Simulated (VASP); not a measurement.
Input of a VASP 6.6.1 run:

INCAR

```
SYSTEM = MgO
PREC     = Accurate       ! precision mode
ENCUT    = 600            ! plane-wave cutoff, eV
EDIFF    = 1E-6           ! SCF threshold, eV
ISMEAR   = 0              ! smearing method
SIGMA    = 0.02           ! smearing width, eV
LREAL    = .FALSE.        ! projectors in reciprocal space
LASPH    = .TRUE.         ! aspherical terms in the spheres
NELM     = 120            ! most SCF steps
ALGO     = Normal         ! electronic algorithm
ISIF     = 2              ! what is computed and relaxed
LWAVE    = .FALSE.        ! write WAVECAR
LCHARG   = .FALSE.        ! write CHGCAR
GGA      = RE             ! functional
NBANDS   = 16             ! bands
GGA_COMPAT= .FALSE.
```

File KPOINTS:

```
Automatic mesh
0
G
  6 6 6
  0 0 0
```

The input POSCAR:

```
MgO
1.0
    3.5207161421      0.0000000000      0.0000000000
   -1.7603580710      3.0490296186      0.0000000000
    0.0000000000      0.0000000000      4.2374418908
Mg O
2 2
Direct
    0.6666666667      0.3333333333      0.7500000000
    0.3333333333      0.6666666667      0.2500000000
    0.6666666667      0.3333333333      0.2500000000
    0.3333333333      0.6666666667      0.7500000000
```

Potentials or basis: VASP PAW PBE potentials, release 64 (Mg, O).

Command:

```console
$ cat potpaw_PBE.64/Mg/POTCAR potpaw_PBE.64/O/POTCAR > POTCAR
$ mpirun -np 1 vasp_std > vasp.out
```

Question: Estimate the band gap on the k mesh.

Answer: 3.37 eV.

Question: Estimate the pressure.

Answer: 2.2 GPa.

Stress tensor (GPa, compression positive):
```
2.09 0.00 0.00
0.00 2.09 0.00
0.00 0.00 2.31
```

Caveat: the PAW data sets were made with another functional, which shifts forces and pressure a little.

Timing: the revPBE single point behind this (4 atoms in its input) took 28 s on one MPI rank of Intel Xeon Platinum 8259CL (Skylake/Cascade Lake). The host was shared with other jobs.
